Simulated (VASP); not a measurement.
Runs of VASP 6.6.1 on Yb. The structure is that of space group Pm-3m (No. 221), or close to it. The cells are those of the table. This isn't the form of Yb at room conditions, which is fcc.

| task | cell | k mesh | gap on the mesh (eV) | pressure (GPa) |
| --- | --- | --- | --- | --- |
| relaxation of cell and atoms | relaxed from a = 3.546 Å, 1 atom | 9 × 9 × 9 | none | 0.0 |
| single point | a = 3.390 Å, 1 atom | 11 × 11 × 11 | none | (a) |
| single point | a = 3.478 Å, 1 atom | 11 × 11 × 11 | none | -2.6 |
| single point | a = 3.390 Å, 1 atom | 9 × 9 × 9 | none | 0.4 |

Alike in all rows: level PBE; potentials or basis VASP PAW PBE potentials, release 64 (Yb); no spin polarisation; cutoff (eV) 600; smearing fermi-dirac 0.1 eV.

Fill in the values left out.

(a) -0.9.

Caveats: spin-orbit coupling is left out, which moves the levels of the heavy elements.

A k mesh can miss the band edges, and the runs leave out spin-orbit coupling on Yb.

A gap of «none» marks levels without a gap at the run's occupations.

Wall-clock times: PBE single point (3 runs), 56 to 90 s each on one MPI rank of Intel Xeon 8481C; PBE cell relaxation, 6.7 min on one MPI rank of Intel Xeon (Emerald Rapids). Launch command: `mpirun -np 1 vasp_std > vasp.out`. The times give a sense of scale, and aren't a controlled comparison. The hosts were shared, so the times are rough.
